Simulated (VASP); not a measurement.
# SrIBr in VASP: further runs, part 2 of 2

VASP 6.6.1.

**3. Single point, PBE+D3(BJ)**

This run uses another cell than the first one.

Input file INCAR:

```
PREC = Accurate
ENCUT = 400
EDIFF = 1E-6
ISMEAR = 0
SIGMA = 0.02
LREAL = False
LASPH = True
NELM = 120
ALGO = Normal
ISIF = 2
LWAVE = False
LCHARG = True
LDIPOL = True
IDIPOL = 3
DIPOL = 0.5 0.5 0.500
GGA = PE
IVDW = 12
LELF = True
LVHAR = True
LVACPOTAV = True
NBANDS = 19
GGA_COMPAT = False
NELMDL = -8
```

Input file KPOINTS:

```
Automatic mesh
0
Gamma
  6 6 1
```

Input file POSCAR:

```
SrIBr
1.0
    4.6206219625      0.0000000000      0.0000000000
   -2.3103109812      4.0015760008      0.0000000000
    0.0000000000      0.0000000000     32.0000000000
Sr Br I
1 1 1
Direct
    0.0000000000      0.0000000000      0.5038113485
    0.3333333333      0.6666666667      0.5514449008
    0.6666666667      0.3333333333      0.4447437507
```

Potentials or basis: VASP PAW PBE potentials, release 64 (Sr_sv, Br, I).

Launch:

```
$ cat potpaw_PBE.64/Sr_sv/POTCAR potpaw_PBE.64/Br/POTCAR potpaw_PBE.64/I/POTCAR > POTCAR
$ mpirun -np 1 vasp_std > vasp.out
```

OUTCAR:

```text
PREC = Accurate
   ENCUT = 400
   EDIFF = 1E-6
   ISMEAR = 0
   LREAL = False
   LASPH = True
   NELM = 120
   ISIF = 2
   GGA = PE
   IVDW = 12
   NELMDL = -8
 IVDW          = 12

 ion  position               nearest neighbor table
   1  0.000  0.000  0.504-   2 3.07   2 3.07   2 3.07   3 3.27   3 3.27   3 3.27
   2  0.333  0.667  0.551-   1 3.07   1 3.07   1 3.07
   3  0.667  0.333  0.445-   1 3.27   1 3.27   1 3.27

  LATTYP: Found a hexagonal cell.
 ALAT       =     4.6206219625
 C/A-ratio  =     6.9254745919

  Lattice vectors:

 A1 = (   4.6206219625,   0.0000000000,   0.0000000000)
 A2 = (  -2.3103109812,   4.0015760008,   0.0000000000)
 A3 = (   0.0000000000,   0.0000000000,  32.0000000000)

Analysis of symmetry for initial positions (statically):
=====================================================================
 Subroutine PRICEL returns:
 Original cell was already a primitive cell.

 Routine SETGRP: Setting up the symmetry group for a
 hexagonal supercell.

 Subroutine GETGRP returns: Found  6 space group operations
 (whereof  6 operations were pure point group operations)
 out of a pool of 24 trial point group operations.

The static configuration has the point symmetry C_3v.
[... 153 lines left out ...]
 fundamental gap:      4.4241605970
 Fermi energy:        -5.2053497668

 k-point     1 :       0.0000    0.0000    0.0000
  band No.  band energies     occupation
      1     -39.1011      2.00000
      2     -21.2198      2.00000
      3     -21.0858      2.00000
      4     -21.0858      2.00000
      5     -18.5573      2.00000
      6     -15.9287      2.00000
[... 131 lines left out ...]
      6     -15.7702      2.00000
[... 11 lines left out ...]
     18       2.1496      0.00000
     19       2.8016      0.00000

------------------------ aborting loop because EDIFF is reached ----------------------------------------

 vacuum level on the upper side and lower side of the slab       (xc-potential included)        -0.221        -0.030

 Edisp (eV)   -0.50432

 E8    (eV) :    -0.2493

  FORCE on cell =-STRESS in cart. coord.  units (eV):
  Direction    XX          YY          ZZ          XY          YZ          ZX
  --------------------------------------------------------------------------------------
  -------------------------------------------------------------------------------------
  Total       0.05426     0.05426     0.02957     0.00000     0.00000     0.00000
  in kB       0.14692     0.14692     0.08006     0.00000     0.00000     0.00000
  external pressure =        0.12 kB  Pullay stress =        0.00 kB

 VOLUME and BASIS-vectors are now :
 -----------------------------------------------------------------------------
  energy-cutoff  :      400.00
  volume of cell :      591.67
      direct lattice vectors                 reciprocal lattice vectors
     4.620621962  0.000000000  0.000000000     0.216421081  0.124950769  0.000000000
    -2.310310981  4.001576001  0.000000000     0.000000000  0.249901539  0.000000000
     0.000000000  0.000000000 32.000000000     0.000000000  0.000000000  0.031250000

 POSITION                                       TOTAL-FORCE (eV/Angst)
 -----------------------------------------------------------------------------------
      0.00000      0.00000     16.12196        -0.000000      0.000000      0.000617
     -0.00000      2.66772     17.64624         0.000000     -0.000000      0.016339
      2.31031      1.33386     14.23180        -0.000000      0.000000     -0.016956
 -----------------------------------------------------------------------------------
    total drift:                               -0.000000      0.000000     -0.000365

  FREE ENERGIE OF THE ION-ELECTRON SYSTEM (eV)
  ---------------------------------------------------
  free  energy   TOTEN  =       -11.0541837037 eV

  energy  without entropy=      -11.0541837037  energy(sigma->0) =      -11.05418370

 vacuum level on the upper side and lower side of the slab         1.289         1.591
```

stdout:

```text
POSCAR found type information on POSCAR SrBrI
 POSCAR found :  3 types and       3 ions
 scaLAPACK will be used
 LDA part: xc-table for (Slater+PW92), standard interpolation
 POSCAR, INCAR and KPOINTS ok, starting setup
 FFT: planning ... GRIDC
 FFT: planning ... GRID_SOFT
 FFT: planning ... GRID
 WAVECAR not read
 entering main loop
```

It took 2.8 min on 1 thread of Intel Xeon (Emerald Rapids), shared host; peak memory 0.45 GiB.

Results:

```
Free energy                            : -11.0542 eV
Largest force                          : 0.017 eV/Å
Band gap on the k mesh                 : 4.42 eV (least direct gap 4.50 eV)
Dispersion energy per atom             : -0.168 eV
Ionisation potential of the upper face : 6.69 eV
```

Forces on the atoms (eV/Å):
```
Sr   0.000  0.000  0.001
Br   0.000  0.000  0.016
I    0.000  0.000 -0.017
```

Levels at points of the mesh, in eV from the valence-band top:
```csv
k point,band 9,band 10,band 11,band 12,band 13,band 14,band 15,band 16
"(0.00, 0.00, 0.00)",-1.39,-0.44,0.00,0.00,4.50,5.33,5.33,5.51
"(0.50, 0.00, 0.00)",-1.38,-0.96,-0.49,-0.35,4.42,6.23,6.41,6.73
```

Caveat: spin-orbit coupling is left out, which moves the levels of the heavy elements.

**4. Single point, PBE+D3(BJ)**

This run uses another cell than the first one.

Input file INCAR:

```
SYSTEM = SrIBr
  ALGO = Normal
  DIPOL = 0.5 0.5 0.500
  EDIFF = 1E-6
  ENCUT = 400
  GGA = PE
  GGA_COMPAT = .False.
  IDIPOL = 3
  ISIF = 2
  ISMEAR = 0
  IVDW = 12
  LASPH = .True.
  LCHARG = .False.
  LDIPOL = .True.
  LREAL = .False.
  LWAVE = .False.
  NBANDS = 19
  NELM = 120
  NELMDL = -8
  PREC = Accurate
  SIGMA = 0.1
```

Input file KPOINTS:

```
k-points
0
Gamma
  6 6 1
  0 0 0
```

Input file POSCAR:

```
SrIBr
1.0
    4.6196153137      0.0000000000      0.0000000000
   -2.3098076568      4.0007042173      0.0000000000
    0.0000000000      0.0000000000     32.0000000000
Sr Br I
1 1 1
Direct
    0.0000000000      0.0000000000      0.5038409363
    0.3333333333      0.6666666667      0.5515156479
    0.6666666667      0.3333333333      0.4446434158
```

Launch:

```
$ cat potpaw_PBE.64/Sr_sv/POTCAR potpaw_PBE.64/Br/POTCAR potpaw_PBE.64/I/POTCAR > POTCAR
$ mpirun -np 1 vasp_std > vasp.out
```

Run time: 2.6 min. Hardware: 1 thread of Intel Xeon 8481C, shared host; peak memory 0.45 GiB.

It converged, with:

```yaml
Free_energy: -11.0542 eV
Largest_force: 0.014 eV/Å
Band_gap_on_the_k_mesh: 4.42 eV (least direct gap 4.49 eV)
Dispersion_energy_per_atom: -0.168 eV
```

Forces in eV/Å, atoms in the order of the input:
```
Sr   0.000  0.000 -0.009
Br   0.000  0.000  0.014
I    0.000  0.000 -0.005
```

Levels at points of the mesh, in eV from the valence-band top:
| k point | band 9 | band 10 | band 11 | band 12 | band 13 | band 14 | band 15 | band 16 |
| --- | --- | --- | --- | --- | --- | --- | --- | --- |
| (0.00, 0.00, 0.00) | -1.39 | -0.44 | 0.00 | 0.00 | 4.49 | 5.32 | 5.32 | 5.50 |
| (0.50, 0.00, 0.00) | -1.39 | -0.96 | -0.49 | -0.35 | 4.42 | 6.23 | 6.41 | 6.72 |

Caveat: spin-orbit coupling is left out, which moves the levels of the heavy elements.

**5. Single point, PBE+D3(BJ)**

This run uses another cell than the first one.

Input file INCAR:

```
SYSTEM = SrIBr
ALGO = Normal ; DIPOL = 0.5 0.5 0.500
EDIFF = 1E-6 ; ENCUT = 400
GGA = PE ; GGA_COMPAT = .False.
IDIPOL = 3 ; ISIF = 2
ISMEAR = 0 ; IVDW = 12
LASPH = .True. ; LCHARG = .True.
LDIPOL = .True. ; LELF = .True.
LREAL = .False. ; LVACPOTAV = .True.
LVHAR = .True. ; LWAVE = .False.
NBANDS = 19 ; NELM = 120
NELMDL = -8 ; PREC = Accurate
SIGMA = 0.02
```

KPOINTS is that of step 4.

POSCAR is that of step 4.

Launch:

```
$ cat potpaw_PBE.64/Sr_sv/POTCAR potpaw_PBE.64/Br/POTCAR potpaw_PBE.64/I/POTCAR > POTCAR
$ mpirun -np 1 vasp_std > vasp.out
```

It took 2.3 min on 1 thread of Intel Xeon 8481C, shared host; peak memory 0.45 GiB.

It converged, with:

```yaml
Free_energy: -11.0542 eV
Largest_force: 0.014 eV/Å
Band_gap_on_the_k_mesh: 4.42 eV (least direct gap 4.49 eV)
Dispersion_energy_per_atom: -0.168 eV
Ionisation_potential_of_the_upper_face: 6.68 eV
```

Forces on the atoms (eV/Å):
```
Sr   0.000  0.000 -0.009
Br   0.000  0.000  0.014
I    0.000  0.000 -0.005
```

Levels at points of the mesh, in eV from the valence-band top:
```csv
k point,band 10,band 11,band 12,band 13,band 14,band 15
"(0.00, 0.00, 0.00)",-0.44,0.00,0.00,4.49,5.32,5.32
"(0.50, 0.00, 0.00)",-0.96,-0.49,-0.35,4.42,6.23,6.41
```

Caveat: spin-orbit coupling is left out, which moves the levels of the heavy elements.

**6. The runs side by side**

| cell | smearing | gap on the mesh (eV) | largest force (eV/Å) |
| --- | --- | --- | --- |
| a = 4.713, b = 4.644, c = 32.000 Å, angles 90.0, 90.0, 120.5°, 3 atoms, atomic positions A | gaussian 0.02 eV | 4.46 | 0.02 |
| a = 4.621, b = 4.621, c = 32.000 Å, angles 90.0, 90.0, 120.0°, 3 atoms, atomic positions B | gaussian 0.02 eV | 4.42 | 0.02 |
| a = 4.620, b = 4.620, c = 32.000 Å, angles 90.0, 90.0, 120.0°, 3 atoms, atomic positions C | gaussian 0.1 eV | 4.42 | 0.01 |
| a = 4.620, b = 4.620, c = 32.000 Å, angles 90.0, 90.0, 120.0°, 3 atoms, atomic positions C | gaussian 0.02 eV | 4.42 | 0.01 |

Alike in all rows: task single point; level PBE+D3(BJ); potentials or basis VASP PAW PBE potentials, release 64 (Sr_sv, Br, I); no spin polarisation; k mesh 6 × 6 × 1; cutoff (eV) 400.

Caveats: spin-orbit coupling is left out, which moves the levels of the heavy elements.

Absolute energies hang on the potentials; compare differences alone.
